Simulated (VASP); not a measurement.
# MgO (Fm-3m) in VASP: elastic constants with PBE

Aim: the elastic constants of MgO with PBE.

All numbers are computed with VASP 6.6.1; they aren't measurements. Logs are shortened: lines on timing, memory, paths and dates and some standing lists are left out, and cuts for length are marked.

## 1. The cell of the first run

The structure is cubic, space group Fm-3m (No. 225). The conventional cell has a = 4.254 Å, b = 4.254 Å, c = 4.254 Å, α = 90.00°, β = 90.00°, γ = 90.00°. Within 2.8 Å of Mg (site symmetry m-3m) lie 6 O at 2.13 Å. Within 2.8 Å of O (site symmetry m-3m) lie 6 Mg at 2.13 Å.

## 2. Elastic constants, PBE

INCAR reads:

```
  ALGO = Normal
  EDIFF = 1E-8
  ENCUT = 600
  GGA = PE
  IBRION = 6
  ISIF = 3
  ISMEAR = 0
  LASPH = T
  LCHARG = F
  LREAL = F
  LWAVE = F
  NELM = 80
  NFREE = 2
  NSW = 1
  POTIM = 0.015
  PREC = Accurate
  SIGMA = 0.01
```

KPOINTS reads:

```
k-points
0
Gamma
  9 9 9
```

POSCAR reads:

```
MgO
1.0
    3.0077466785      0.0000000000      0.0000000000
    1.5038733393      2.6047850318      0.0000000000
    1.5038733393      0.8682616773      2.4558148793
Mg O
1 1
Direct
    0.0000000000      0.0000000000      0.0000000000
    0.5000000000      0.5000000000      0.5000000000
```

Potentials or basis: VASP PAW PBE potentials, release 64 (Mg, O).

Command:

```bash
> cat potpaw_PBE.64/Mg/POTCAR potpaw_PBE.64/O/POTCAR > POTCAR
> mpirun -np 1 vasp_std > vasp.out
```

OUTCAR:

```text
EDIFF = 1E-8
   ENCUT = 600
   GGA = PE
   IBRION = 6
   ISIF = 3
   ISMEAR = 0
   LASPH = T
   LREAL = F
   NELM = 80
   NFREE = 2
   NSW = 1
   POTIM = 0.015
   PREC = Accurate

 ion  position               nearest neighbor table
   1  0.000  0.000  0.000-   2 2.13   2 2.13   2 2.13   2 2.13   2 2.13   2 2.13
   2  0.500  0.500  0.500-   1 2.13   1 2.13   1 2.13   1 2.13   1 2.13   1 2.13

  LATTYP: Found a face centered cubic cell.
 ALAT       =     4.2535961450

  Lattice vectors:

 A1 = (   3.0077466785,   0.0000000000,   0.0000000000)
 A2 = (   1.5038733393,   2.6047850318,   0.0000000000)
 A3 = (   1.5038733393,   0.8682616773,   2.4558148793)

Analysis of symmetry for initial positions (statically):
=====================================================================
 Subroutine PRICEL returns:
 Original cell was already a primitive cell.

 Routine SETGRP: Setting up the symmetry group for a
 face centered cubic supercell.

 Subroutine GETGRP returns: Found 48 space group operations
 (whereof 48 operations were pure point group operations)
 out of a pool of 48 trial point group operations.

The static configuration has the point symmetry O_h .

Analysis of symmetry for dynamics (positions and initial velocities):
=====================================================================
 Subroutine PRICEL returns:
 Original cell was already a primitive cell.

 Routine SETGRP: Setting up the symmetry group for a
 face centered cubic supercell.

 Subroutine GETGRP returns: Found 48 space group operations
 (whereof 48 operations were pure point group operations)
 out of a pool of 48 trial point group operations.

The dynamic configuration has the point symmetry O_h .

 Subroutine INISYM returns: Found 48 space group operations
 (whereof 48 operations are pure point group operations),
 and found     1 'primitive' translations

----------------------------------------------------------------------------------------

                                     Primitive cell

  volume of cell :      19.2402

  direct lattice vectors                    reciprocal lattice vectors
     3.007746679  0.000000000  0.000000000     0.332474808 -0.191954420 -0.135732272
     1.503873339  2.604785032  0.000000000     0.000000000  0.383908840 -0.135732272
     1.503873339  0.868261677  2.455814879     0.000000000  0.000000000  0.407196816

  length of vectors
     3.007746679  3.007746679  3.007746679     0.407196816  0.407196816  0.407196816

  position of ions in fractional coordinates (direct lattice)
     0.000000000  0.000000000  0.000000000
     0.500000000  0.500000000  0.500000000

  ion indices of the primitive-cell ions
   primitive index   ion index
                 1           1
                 2           2

----------------------------------------------------------------------------------------

 KPOINTS: k-points

Automatic generation of k-mesh.
 Grid dimensions read from file:
 generate k-points for:    9    9    9

 Generating k-lattice:

  Cartesian coordinates                     Fractional coordinates (reciprocal lattice)
     0.036941645 -0.021328269 -0.015081364     0.111111111  0.000000000  0.000000000
[... 104 lines left out ...]
  ext. energy  EPLUGINS =         0.00000000
  ---------------------------------------------------
  free energy    TOTEN  =       -11.91487410 eV

  energy without entropy =      -11.91487410  energy(sigma->0) =      -11.91487410

------------------------ aborting loop because EDIFF is reached ----------------------------------------

  FORCE on cell =-STRESS in cart. coord.  units (eV):
  Direction    XX          YY          ZZ          XY          YZ          ZX
  --------------------------------------------------------------------------------------
  -------------------------------------------------------------------------------------
  Total       -0.1140366     -0.1140366     -0.1140366     -0.0000000     -0.0000000     -0.0000000
  in kB       -9.4961149     -9.4961149     -9.4961149     -0.0000000     -0.0000000     -0.0000000
  external PRESSURE =      -9.4961149 kB  Pullay stress =       0.0000000 kB
[... 89 lines left out ...]
  FREE ENERGIE OF THE ION-ELECTRON SYSTEM (eV)
  ---------------------------------------------------
  free  energy   TOTEN  =       -11.9121254251 eV

  energy  without entropy=      -11.9121254251  energy(sigma->0) =      -11.91212543

[... ionic steps 4 to 14 ...]

--------------------------------------- Ionic step       15  -------------------------------------------

 number of electron       8.0000004 magnetization

------------------------ aborting loop because EDIFF is reached ----------------------------------------
[... 67 lines left out ...]
--------------------------------------- Ionic step       17  -------------------------------------------

 number of electron       8.0000002 magnetization

 Free energy of the ion-electron system (eV)
  ---------------------------------------------------
  ext. energy  EPLUGINS =         0.00000000
  ---------------------------------------------------
  free energy    TOTEN  =       -11.91433288 eV

  energy without entropy =      -11.91433288  energy(sigma->0) =      -11.91433288

 E-fermi :   3.0127     XC(G=0): -10.9396

 val. band max:        2.9670945344   @ k =   0.0000   0.0000   0.0000
 cond. band min:       7.4137353121   @ k =   0.0000   0.0000   0.0000
 fundamental gap:      4.4466407777
 Fermi energy:         3.0126704431

 k-point     1 :       0.0000    0.0000    0.0000
  band No.  band energies     occupation
      1     -14.1471      2.00000
      2       2.9667      2.00000
      3       2.9671      2.00000
      4       2.9671      2.00000
      5       7.4137      0.00000
      6      18.6025      0.00000
      7      18.6034      0.00000
      8      18.6038      0.00000
[... 243 lines left out ...]
 k-point    24 :       0.4444    0.4444    0.0000
  band No.  band energies     occupation
      1     -12.7347      2.00000
      2      -0.9291      2.00000
      3       1.6933      2.00000
      4       1.6933      2.00000
      5      12.1530      0.00000
      6      12.5982      0.00000
      7      15.7704      0.00000
      8      21.4110      0.00000

 [... further k-points ...]
[... 5 lines left out ...]
  --------------------------------------------------------------------------------------
  -------------------------------------------------------------------------------------
  Total       -0.1104049     -0.1126157     -0.1109805     -0.0000000     -0.0023125     -0.0000000
  in kB       -9.1936940     -9.3777947     -9.2416283     -0.0000000     -0.1925684     -0.0000000
  external PRESSURE =      -9.2710390 kB  Pullay stress =       0.0000000 kB
[... 17 lines left out ...]
  FREE ENERGIE OF THE ION-ELECTRON SYSTEM (eV)
  ---------------------------------------------------
  free  energy   TOTEN  =       -11.9143328760 eV

  energy  without entropy=      -11.9143328760  energy(sigma->0) =      -11.91433288

 INTERNAL STRAIN TENSORS FROM STRAINED CELLS
 ============================================

 INTERNAL STRAIN TENSOR FOR ION    1 for displacements in x,y,z  (eV/Angst):
          X           Y           Z          XY          YZ          ZX
  --------------------------------------------------------------------------------
  x    -0.00000     0.00000    -0.00000     0.00000     0.00000     0.00000
  y     0.00000    -0.00000    -0.00000    -0.00000    -0.00000     0.00000
  z     0.00000     0.00000     0.00000     0.00000     0.00000     0.00000

 INTERNAL STRAIN TENSORS FROM DISPLACED ATOMS
 ============================================

 INTERNAL STRAIN TENSOR FOR ION    1 for displacements in x,y,z  (eV/Angst):
          X           Y           Z          XY          YZ          ZX
  --------------------------------------------------------------------------------
  x     0.00000     0.00000     0.00000     0.00000     0.00000     0.00000
  y     0.00000     0.00000     0.00000     0.00000     0.00000     0.00000
  z     0.00000     0.00000     0.00000     0.00000     0.00000     0.00000

 INTERNAL STRAIN TENSOR FOR ION    2 for displacements in x,y,z  (eV/Angst):
          X           Y           Z          XY          YZ          ZX
  --------------------------------------------------------------------------------
  x     0.00000     0.00000     0.00000     0.00000     0.00000     0.00000
  y     0.00000     0.00000     0.00000     0.00000     0.00000     0.00000
  z     0.00000     0.00000     0.00000     0.00000     0.00000     0.00000

 Eigenvectors and eigenvalues of the dynamical matrix
 ----------------------------------------------------

   1 f  =   11.018651 THz    69.232227 2PiTHz  367.542641 cm-1    45.569459 meV
             X         Y         Z           dx          dy          dz
      0.000000  0.000000  0.000000     0.203816    0.568879    0.178065
      3.007747  1.736523  1.227907    -0.251257   -0.701294   -0.219512
[... 21 lines left out ...]
   6 f/i=    0.001142 THz     0.007178 2PiTHz    0.038109 cm-1     0.004725 meV
             X         Y         Z           dx          dy          dz
      0.000000  0.000000  0.000000     0.718455    0.270599   -0.117161
      3.007747  1.736523  1.227907     0.582801    0.219506   -0.095039

--------------------------------------------------------------------------------------------------------

 ELASTIC MODULI CONTR FROM IONIC RELAXATION (kBar)
 Direction    XX          YY          ZZ          XY          YZ          ZX
 --------------------------------------------------------------------------------
 XX           0.0000      0.0000      0.0000      0.0000      0.0000      0.0000
 YY           0.0000      0.0000      0.0000      0.0000      0.0000      0.0000
 ZZ           0.0000      0.0000      0.0000      0.0000      0.0000      0.0000
 XY           0.0000      0.0000      0.0000      0.0000      0.0000      0.0000
 YZ           0.0000      0.0000      0.0000      0.0000      0.0000      0.0000
 ZX           0.0000      0.0000      0.0000      0.0000      0.0000      0.0000
 --------------------------------------------------------------------------------

 TOTAL ELASTIC MODULI (kBar)
 Direction    XX          YY          ZZ          XY          YZ          ZX
 --------------------------------------------------------------------------------
 XX        3204.4769    717.8766    539.2730      0.0000    252.5836      0.0000
 YY         717.8766   3204.4769    539.2730      0.0000   -252.5836      0.0000
 ZZ         539.2730    539.2730   3383.0805      0.0000      0.0000      0.0000
 XY           0.0000      0.0000      0.0000   1243.3001      0.0000    252.5836
 YZ         252.5836   -252.5836      0.0000      0.0000   1064.6966      0.0000
 ZX           0.0000      0.0000      0.0000    252.5836      0.0000   1064.6966
 --------------------------------------------------------------------------------
```

Wall time 10 min (1 thread of AMD EPYC 7R13, shared host); peak memory 0.25 GiB.

Results:

- Voigt bulk modulus: 148 GPa
- Highest phonon frequency at Γ, LO-TO splitting left out: 368 cm⁻¹

Phonon frequencies in cm⁻¹ (negative: imaginary):
```
              q point        frequencies
(0.000, 0.000, 0.000)  0 0 0 368 368 368
```

Elastic tensor in Voigt notation (GPa, in the Cartesian axes of the cell as first typed):
```
319  71  53  25   0   0
 71 319  53 -25   0   0
 53  53 337   0   0   0
 25 -25   0 106   0   0
  0   0   0   0 106  25
  0   0   0   0  25 124
```

Clamped-ion elastic tensor (GPa):
```
319  71  53  25   0   0
 71 319  53 -25   0   0
 53  53 337   0   0   0
 25 -25   0 106   0   0
  0   0   0   0 106  25
  0   0   0   0  25 124
```

Pressure term: the cell is under a tension of 0.95 GPa (a pressure of −0.95 GPa), the mean of the first three numbers on OUTCAR's first "in kB" line. By convention, VASP's IBRION = 6 tables give the curvature of the energy in logarithmic strain, while the moduli and stability follow from the slopes of stress against strain. In a stressed cell the two differ by the pressure in the nine constants of the upper-left block (C11, C12, …, C33). So 0.95 GPa was taken from those nine, and the others, such as C44, are unchanged. That makes C11 319 GPa in place of 320, and the Voigt bulk modulus 148 GPa in place of 149. The table in the OUTCAR excerpt is as VASP printed it.
